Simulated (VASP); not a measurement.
# Fe in VASP: relaxation of the atoms with PBEsol

Aim: the relaxation of the atoms of Fe with PBEsol.

Program: VASP 6.6.1. These are calculated values, not measurements. Logs are shortened: lines on timing, memory, paths and dates and some standing lists are left out, and cuts for length are marked.

## Step 1: The cell of the first run

The cell holds a slab with vacuum, 3 atoms: a = 3.943 Å, b = 3.943 Å, c = 14.610 Å, α = 90.00°, β = 90.00°, γ = 120.00°.

## Step 2: Relaxation of the atoms, PBEsol, collinear spin, ferromagnetic start

INCAR reads:

```
SYSTEM = Fe
ALGO = Normal ; DIPOL = 0.5 0.5 0.500
EDIFF = 1E-6 ; EDIFFG = -0.01
ENCUT = 520 ; GGA = PS
IBRION = 2 ; IDIPOL = 3
ISIF = 2 ; ISMEAR = -1
ISPIN = 2 ; KPAR = 2
LASPH = .True. ; LCHARG = .False.
LDIPOL = .True. ; LMAXMIX = 4
LORBIT = 11 ; LREAL = .False.
LWAVE = .False. ; MAGMOM = 2.5 2.5 2.5
NELM = 150 ; NSW = 60
PREC = Accurate ; SIGMA = 0.08
```

KPOINTS reads:

```
k-points
0
Gamma
  11 11 1
  0 0 0
```

POSCAR reads:

```
Fe
1.0
    3.9430112925      0.0000000000      0.0000000000
   -1.9715056462      3.4147479467      0.0000000000
    0.0000000000      0.0000000000     14.6097000000
Fe
3
Direct
    0.1666666665      0.3333333335      0.4449089434
    0.5000000005      0.9999999995      0.4999999998
    0.8333333335      0.6666666665      0.5550910566
```

Potentials or basis: VASP PAW PBE potentials, release 64 (Fe).

The run is started by

```sh
cat potpaw_PBE.64/Fe/POTCAR > POTCAR
mpirun -np 2 vasp_std > vasp.out
```

OUTCAR:

```text
SYSTEM = Fe
   EDIFF = 1E-6
   EDIFFG = -0.01
   ENCUT = 520
   GGA = PS
   IBRION = 2
   ISIF = 2
   ISMEAR = -1
   ISPIN = 2
   LASPH = .True.
   LORBIT = 11
   LREAL = .False.
   NELM = 150
   NSW = 60
   PREC = Accurate

 ion  position               nearest neighbor table
   1  0.167  0.333  0.445-   2 2.41   2 2.41   2 2.41   3 2.79   3 2.79   3 2.79
   2  0.500  1.000  0.500-   1 2.41   1 2.41   3 2.41   3 2.41   3 2.41   1 2.41
   3  0.833  0.667  0.555-   2 2.41   2 2.41   2 2.41   1 2.79   1 2.79   1 2.79

  LATTYP: Found a hexagonal cell.
 ALAT       =     3.9430112925
 C/A-ratio  =     3.7052138369

  Lattice vectors:

 A1 = (   3.9430112925,   0.0000000000,   0.0000000000)
 A2 = (  -1.9715056462,   3.4147479467,   0.0000000000)
 A3 = (   0.0000000000,   0.0000000000,  14.6097000000)

Analysis of symmetry for initial positions (statically):
=====================================================================
 Subroutine PRICEL returns:
 Original cell was already a primitive cell.

 Routine SETGRP: Setting up the symmetry group for a
 hexagonal supercell.

 Subroutine GETGRP returns: Found 12 space group operations
 (whereof  4 operations were pure point group operations)
 out of a pool of 24 trial point group operations.

The static configuration has the point symmetry C_2h.
 The point group associated with its full space group is D_3d.

Analysis of symmetry for dynamics (positions and initial velocities):
=====================================================================
 Subroutine PRICEL returns:
 Original cell was already a primitive cell.

 Routine SETGRP: Setting up the symmetry group for a
 hexagonal supercell.

 Subroutine GETGRP returns: Found 12 space group operations
 (whereof  4 operations were pure point group operations)
 out of a pool of 24 trial point group operations.

The dynamic configuration has the point symmetry C_2h.
 The point group associated with its full space group is D_3d.

Analysis of structural, dynamic, and magnetic symmetry:
=====================================================================
 Subroutine PRICEL returns:
 Original cell was already a primitive cell.

 Routine SETGRP: Setting up the symmetry group for a
 hexagonal supercell.

 Subroutine GETGRP returns: Found 12 space group operations
 (whereof  4 operations were pure point group operations)
 out of a pool of 24 trial point group operations.

The overall configuration has the point symmetry C_2h.
 The point group associated with its full space group is D_3d.

 Subroutine INISYM returns: Found 12 space group operations
 (whereof  4 operations are pure point group operations),
 and found     1 'primitive' translations

----------------------------------------------------------------------------------------

                                     Primitive cell

  volume of cell :     196.7107

  direct lattice vectors                    reciprocal lattice vectors
     3.943011293  0.000000000  0.000000000     0.253613273  0.146423692  0.000000000
    -1.971505646  3.414747947  0.000000000     0.000000000  0.292847383  0.000000000
     0.000000000  0.000000000 14.609700000     0.000000000  0.000000000  0.068447675

  length of vectors
     3.943011293  3.943011292 14.609700000     0.292847383  0.292847383  0.068447675

  position of ions in fractional coordinates (direct lattice)
     0.166666666  0.333333334  0.444908943
     0.500000001  0.999999999  0.500000000
     0.833333334  0.666666666  0.555091057

  ion indices of the primitive-cell ions
   primitive index   ion index
                 1           1
                 2           2
                 3           3

----------------------------------------------------------------------------------------

 KPOINTS: k-points

Automatic generation of k-mesh.
 Grid dimensions read from file:
 generate k-points for:   11   11    1

 Generating k-lattice:

  Cartesian coordinates                     Fractional coordinates (reciprocal lattice)
     0.023055752  0.013311245  0.000000000     0.090909091  0.000000000  0.000000000
     0.000000000  0.026622489  0.000000000     0.000000000  0.090909091  0.000000000
     0.000000000  0.000000000  0.068447675     0.000000000  0.000000000  1.000000000

  Length of vectors
     0.026622489  0.026622489  0.068447675

  Shift w.r.t. Gamma in fractional coordinates (k-lattice)
     0.000000000  0.000000000  0.000000000

 Subroutine IBZKPT returns following result:
 ===========================================

 Found     16 irreducible k-points:

 Following reciprocal coordinates:
            Coordinates               Weight
  0.000000  0.000000  0.000000      1.000000
  0.090909  0.000000  0.000000      6.000000
  0.181818  0.000000  0.000000      6.000000
  0.272727  0.000000  0.000000      6.000000
  0.363636  0.000000  0.000000      6.000000
  0.454545 -0.000000  0.000000      6.000000
[... 8 lines left out ...]
  0.272727  0.272727  0.000000      6.000000
  0.363636  0.272727  0.000000      6.000000
   k-points           NKPTS =     16   k-points in BZ     NKDIM =     16   number of bands    NBANDS=     20
   number of dos      NEDOS =    301   number of ions     NIONS =      3
   total plane-waves  NPLWV = 100800
   dimension x,y,z NGX =    30 NGY =   30 NGZ =  112
   dimension x,y,z NGXF=    60 NGYF=   60 NGZF=  224
   ions per type =               3
   NGX,Y,Z   is equivalent  to a cutoff of  12.65, 12.65, 12.74 a.u.
   NGXF,Y,Z  is equivalent  to a cutoff of  25.30, 25.30, 25.49 a.u.
 SYSTEM =  Fe
   PREC   = accura    normal or accurate (medium, high low for compatibility)
   ISTART =      0    job   : 0-new  1-cont  2-samecut
   ICHARG =      2    charge: 1-file 2-atom 10-const
   ISPIN  =      2    spin polarized calculation?
   LNONCOLLINEAR =      F non collinear calculations
   LSORBIT =      F    spin-orbit coupling
   LASPH  =      T    aspherical Exc in radial PAW
   ENCUT  =  520.0 eV  38.22 Ry    6.18 a.u.   7.33  7.33 27.16*2*pi/ulx,y,z
   NELM   =    150;   NELMIN=  2; NELMDL= -5     # of ELM steps
   EDIFF  = 0.1E-05   stopping-criterion for ELM
   LREAL  =      F    real-space projection
   EDIFFG = -.1E-01   stopping-criterion for IOM
   NSW    =     60    number of steps for IOM
   IBRION =      2    ionic relax: 0-MD 1-quasi-New 2-CG
   NFREE  =      1    steps in history (QN), initial steepest desc. (CG)
   ISIF   =      2    stress and relaxation
   ISYM   =      2    0-nonsym 1-usesym 2-fastsym
   POTIM  = 0.5000    time-step for ionic-motion
   TEBEG  =    0.0;   TEEND  =   0.0 temperature during run
   PSTRESS=    0.0 pullay stress
   NELECT =      24.0000    total number of electrons
   NUPDOWN=      -1.0000    fix difference up-down
   EMIN   =  10.00;   EMAX   =-10.00  energy-range for DOS
   EFERMI =   0.00;   METHOD = LEGACY
   ISMEAR =    -1;   SIGMA  =   0.08  broadening in eV -4-tet -1-fermi 0-gaus
   EFERMI_NEDOS =   21; number of points for ismear=-14 and -15
   IALGO  =     38    algorithm
   IMIX   =      4    mixing-type and parameters
     AMIX     =   0.40;   BMIX     =  1.00
     AMIX_MAG =   1.60;   BMIX_MAG =  1.00
  volume/ion in A,a.u.               =      65.57       442.49
  Fermi-wavevector in a.u.,A,eV,Ry     =   0.811962  1.534386  8.970089  0.659283
  Thomas-Fermi vector in A             =   1.921418
   LORBIT       =     11    0 simple, 1 ext, 2 COOP (PROOUT), +10 PAW based schemes
   GGA     = PS    functional components
   LHFCALC =     F    Hartree Fock is set to
   AEXX    =    0.0000 exact exchange contribution
   IVDW    =     0    specifies the selected vdW correction
   LEPSILON=     F    determine dielectric tensor
   LRPA    =     F    only Hartree local field effects (RPA)
 conjugate gradient relaxation of ions
 spin polarized calculation
  energy-cutoff  :      520.00
  volume of cell :      196.71
 maximum number of plane-waves:      5319
 NGX is ok and might be reduce to    30
   NGX = 15   NGY = 15   NGZ = 55

--------------------------------------- Ionic step        1  -------------------------------------------

 number of electron      23.9999983 magnetization       8.4164188

 Free energy of the ion-electron system (eV)
  ---------------------------------------------------
  ext. energy  EPLUGINS =         0.00000000
  ---------------------------------------------------
  free energy    TOTEN  =       -21.43596384 eV

  energy without entropy =      -21.35797726  energy(sigma->0) =      -21.39697055

------------------------ aborting loop because EDIFF is reached ----------------------------------------

  FORCE on cell =-STRESS in cart. coord.  units (eV):
  Direction    XX          YY          ZZ          XY          YZ          ZX
  --------------------------------------------------------------------------------------
  -------------------------------------------------------------------------------------
  Total       -5.2329400     -5.2329400     -2.0522678     -0.0000000     -0.0000000      0.0000000
  in kB      -42.6214645    -42.6214645    -16.7153952     -0.0000000     -0.0000000      0.0000000
  external PRESSURE =     -33.9861080 kB  Pullay stress =       0.0000000 kB
[... 137 lines left out ...]
 number of electron      23.9999982 magnetization       7.2632270

------------------------ aborting loop because EDIFF is reached ----------------------------------------

 vacuum level on the upper side and lower side of the slab       (xc-potential included)         0.000         0.000

  FORCE on cell =-STRESS in cart. coord.  units (eV):
  Direction    XX          YY          ZZ          XY          YZ          ZX
  --------------------------------------------------------------------------------------
  -------------------------------------------------------------------------------------
  Total       -0.1348941     -0.1348941      0.0878653     -0.0000000     -0.0000000      0.0000000
  in kB       -1.0986906     -1.0986906      0.7156490     -0.0000000     -0.0000000      0.0000000
  external PRESSURE =      -0.4939107 kB  Pullay stress =       0.0000000 kB
[... 61 lines left out ...]
--------------------------------------- Ionic step        7  -------------------------------------------

 number of electron      23.9999984 magnetization       7.2928760

 dipolmoment           0.000000      0.000000      0.000000 electrons x Angstroem

 Free energy of the ion-electron system (eV)
  ---------------------------------------------------
  ext. energy  EPLUGINS =         0.00000000
  ---------------------------------------------------
  free energy    TOTEN  =       -21.82215731 eV

  energy without entropy =      -21.75386497  energy(sigma->0) =      -21.78801114

 E-fermi :  -2.8029     XC(G=0):  -3.5141

 val. band max:       -2.8155882533   @ k =   0.1818   0.0000   0.0000
 cond. band min:      -2.7877608996   @ k =   0.2727   0.1818   0.0000
 fundamental gap:      0.0278273537
 Fermi energy:        -2.8028805155

 spin component 1

 k-point     1 :       0.0000    0.0000    0.0000
  band No.  band energies     occupation
      1      -8.9917      1.00000
      2      -6.4207      1.00000
      3      -6.4207      1.00000
      4      -5.8947      1.00000
      5      -5.8947      1.00000
      6      -5.3169      1.00000
[... 344 lines left out ...]
      6      -5.5177      1.00000
[... 12 lines left out ...]
     19       1.6699      0.00000
     20       1.6704      0.00000
 Fermi energy:        -2.8028805155

 spin component 2

 k-point     1 :       0.0000    0.0000    0.0000
  band No.  band energies     occupation
      1      -8.4442      1.00000
      2      -4.6535      1.00000
      3      -4.6535      1.00000
      4      -3.9875      1.00000
      5      -3.9875      1.00000
      6      -3.6507      0.99998
[... 357 lines left out ...]
     19       2.5290      0.00000
     20       2.5552      0.00000

------------------------ aborting loop because EDIFF is reached ----------------------------------------

 vacuum level on the upper side and lower side of the slab       (xc-potential included)        -0.000        -0.000

  FORCE on cell =-STRESS in cart. coord.  units (eV):
  Direction    XX          YY          ZZ          XY          YZ          ZX
  --------------------------------------------------------------------------------------
  -------------------------------------------------------------------------------------
  Total       -0.4692565     -0.4692565     -0.0063606     -0.0000000     -0.0000000      0.0000000
  in kB       -3.8220199     -3.8220199     -0.0518057     -0.0000000     -0.0000000      0.0000000
  external PRESSURE =      -2.5652818 kB  Pullay stress =       0.0000000 kB
[... 18 lines left out ...]
  FREE ENERGIE OF THE ION-ELECTRON SYSTEM (eV)
  ---------------------------------------------------
  free  energy   TOTEN  =       -21.8221573124 eV

  energy  without entropy=      -21.7538649708  energy(sigma->0) =      -21.78801114

 reached required accuracy - stopping structural energy minimisation

 vacuum level on the upper side and lower side of the slab         1.913         1.913

 total charge

# of ion       s       p       d       tot
------------------------------------------
    1        0.527   0.386   6.248   7.161
    2        0.549   0.441   6.316   7.305
    3        0.527   0.386   6.248   7.161
--------------------------------------------------
tot          1.603   1.213  18.811  21.627

 magnetization (x)

# of ion       s       p       d       tot
------------------------------------------
    1        0.019  -0.012   2.483   2.490
    2        0.009   0.012   2.089   2.111
    3        0.019  -0.012   2.483   2.490
--------------------------------------------------
tot          0.048  -0.012   7.055   7.091
```

It took 9.5 min on 2 MPI ranks of Intel Xeon Platinum 8559C (Emerald Rapids), shared host; peak memory 0.42 GiB.

What came out:

```yaml
Free_energy: -21.8222 eV
Energy_gained_by_relaxing: 128.7 meV/atom
Ionic_steps: 7
Largest_force_after_relaxing: 0.005 eV/Å
Net_moment: 7.29 μB per cell
Site_moments: Fe +2.49, +2.11 (each value once) μB
Valence_electrons_inside_the_program's_atomic_spheres: Fe 7.16, 7.30 (each value once)
```

Forces in eV/Å, atoms in the order of the input:
```
Fe   0.000  0.000  0.005
Fe   0.000  0.000  0.000
Fe   0.000  0.000 -0.005
```

Step by step:
| step | energy change (eV) | largest force (eV/Å) | pressure (GPa) |
| --- | --- | --- | --- |
| 1 | 0.0000 | 1.2739 | -3.40 |
| 2 | -0.1377 | 0.9566 | -2.81 |
| 3 | -0.3051 | 0.3077 | -1.39 |
| 4 | -0.3418 | 0.2724 | -0.99 |
| 5 | -0.3841 | 0.1095 | -0.05 |
| 6 | -0.3845 | 0.0901 | -0.41 |
| 7 | -0.3862 | 0.0047 | -0.26 |

Final structure:
```cif
data_structure
_symmetry_space_group_name_H-M 'P 1'
_symmetry_Int_Tables_number 1
_cell_length_a 3.9430
_cell_length_b 3.9430
_cell_length_c 14.6097
_cell_angle_alpha 90.000
_cell_angle_beta 90.000
_cell_angle_gamma 120.000
_cell_volume 196.71
loop_
_atom_site_label
_atom_site_type_symbol
_atom_site_fract_x
_atom_site_fract_y
_atom_site_fract_z
_atom_site_occupancy
Fe1 Fe 0.16667 0.33333 0.47097 1
Fe2 Fe 0.50000 0.00000 0.50000 1
Fe3 Fe 0.83333 0.66667 0.52903 1
```

Levels at points of the mesh, in eV from the Fermi level:
Spin up:
```tsv
k point	band 13	band 14	band 15	band 16	band 17	band 18	band 19	band 20
(0.00, 0.00, 0.00)	-1.07	-1.07	-0.72	-0.72	-0.23	3.98	5.10	5.46
```
Spin down:
```csv
k point,band 5,band 6,band 7,band 8,band 9,band 10,band 11,band 12
"(0.00, 0.00, 0.00)",-1.18,-0.85,-0.65,-0.65,-0.30,0.92,0.92,1.18
```

Caveat: the PAW data sets were made with another functional, which shifts forces and pressure a little.
